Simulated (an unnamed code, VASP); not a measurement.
**Li2SnF3 in VASP and in the unnamed code**

```
CELL_PARAMETERS angstrom
3.04084 0.00000 0.00000
-1.52042 2.63344 0.00000
0.00000 0.00000 8.71916
ATOMIC_POSITIONS crystal
Li 0.00000 0.00000 0.51942
Li 0.33333 0.66667 0.77851
Sn 0.33333 0.66667 0.14389
F 0.00000 0.00000 0.90137
F 0.33333 0.66667 0.39548
F 0.66667 0.33333 0.64585
```

Alike in both runs: functional PBE; dispersion D3(BJ); k mesh 6 × 6 × 4; occupations gaussian, width 0.1 eV; no spin polarisation.

The unnamed code relaxed the structure, and its values are those at the end. VASP's run is a single point on that final structure, the one shown.

```csv
,VASP,unnamed code
version,VASP 6.6.1,unnamed code
potentials or method,"VASP PAW PBE potentials, release 64 (Li_sv, Sn_d, F)","scalar-relativistic, plane waves, PAW"
plane-wave cutoff (eV),520,420
valence electrons in the cell,41,41
```

```csv
,VASP,unnamed code,unnamed code less VASP
gap on the k mesh at the Fermi level (eV),none,none,-
rms of the force components (eV/Å),0.013,0.009,-0.0041
```

A gap of «none» marks a metal or a gap that the smearing closes.

The k mesh is coarse, so the values compare programs but aren't converged. Noted on VASP's run: the cutoff is under 1.25 times that of the potentials, so the pressure is a little rough.

Time and hardware:

- unnamed code: 215 s of wall time on 1 thread of an Arm Neoverse N1, started by `dft run input.yaml --threads 1 --pin off --max-ram 2560MiB --backend cpu --events-out ev --progress --plain --runs-dir out`.

Each time is that of a single run on a host shared with other jobs, which can slow it. The unnamed code's time covers its whole relaxation, of 20 steps. The unnamed code was a development build.
